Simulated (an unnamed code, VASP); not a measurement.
# Two plane-wave programs on BeS3

The input INCAR:

```
SYSTEM = BeS3
  ALGO = Normal
  EDIFF = 1E-6
  ENCUT = 600
  GGA = PE
  GGA_COMPAT = .FALSE.
  ISIF = 2
  ISMEAR = 0
  LASPH = .TRUE.
  LCHARG = .FALSE.
  LREAL = .FALSE.
  LWAVE = .FALSE.
  NBANDS = 18
  NELM = 120
  PREC = Accurate
  SIGMA = 0.1
```

File KPOINTS:

```
k-points
0
G
  4 4 4
  0 0 0
```

File POSCAR:

```
BeS3
1.0
    0.0000000000      3.4311384582      3.4311384582
    3.4311384582      0.0000000000      3.4311384582
    3.4311384582      3.4311384582      0.0000000000
Be S
1 3
Direct
    0.0000000000      0.0000000000      0.0000000000
    0.5000000000      0.5000000000      0.5000000000
    0.2500000000      0.2500000000      0.2500000000
    0.7500000000      0.7500000000      0.7500000000
```

Input for the unnamed code:

```yaml
crystal:
  lattice:
    - [0.0, 3.4311384582, 3.4311384582]
    - [3.4311384582, 0.0, 3.4311384582]
    - [3.4311384582, 3.4311384582, 0.0]
  atoms:
    - { symbol: Be, position: [0.0, 0.0, 0.0] }
    - { symbol: S, position: [0.5, 0.5, 0.5] }
    - { symbol: S, position: [0.25, 0.25, 0.25] }
    - { symbol: S, position: [0.75, 0.75, 0.75] }
basis:
  ecutwfc: 420
kpoints:
  mp_grid: { grid: [4, 4, 4] }
hamiltonian:
  xc: pbe
scf:
  occupations: { method: gaussian, width: 0.1 }
  lower_state_search: "off"
output:
  forces: true
  stress: true
  eigenvalues: true
```

Alike in both runs: task single point; functional PBE; k mesh 4 × 4 × 4; occupations gaussian, width 0.1 eV; no spin polarisation.

|  | VASP | unnamed code |
| --- | --- | --- |
| version | VASP 6.6.1 | unnamed code |
| potentials or method | VASP PAW PBE potentials, release 64 (Be, S), cutoff 600 eV | scalar-relativistic, plane waves, PAW |
| valence electrons in the cell | 20 | 20 |

```csv
,VASP,unnamed code,unnamed code less VASP
gap on the k mesh at the Fermi level (eV),none,none,-
pressure (GPa),-14.2,-14.2,+0.02
```

A gap of «none» marks a metal or a gap that the smearing closes.

The k mesh is coarse, so the values compare programs but aren't converged.

Time and hardware:

- unnamed code: 0.86 s of wall time on 1 thread of an Intel Xeon Platinum 8488C (Sapphire Rapids), started by `dft run input.yaml --threads 1 --pin off --max-ram 2560MiB --backend cpu --events-out ev --progress --plain --runs-dir out`.

Each time is that of a single run on a shared host, so it is rough. A run may also have computed things that aren't shown. The unnamed code was a development build. These times show the scale of the cost.
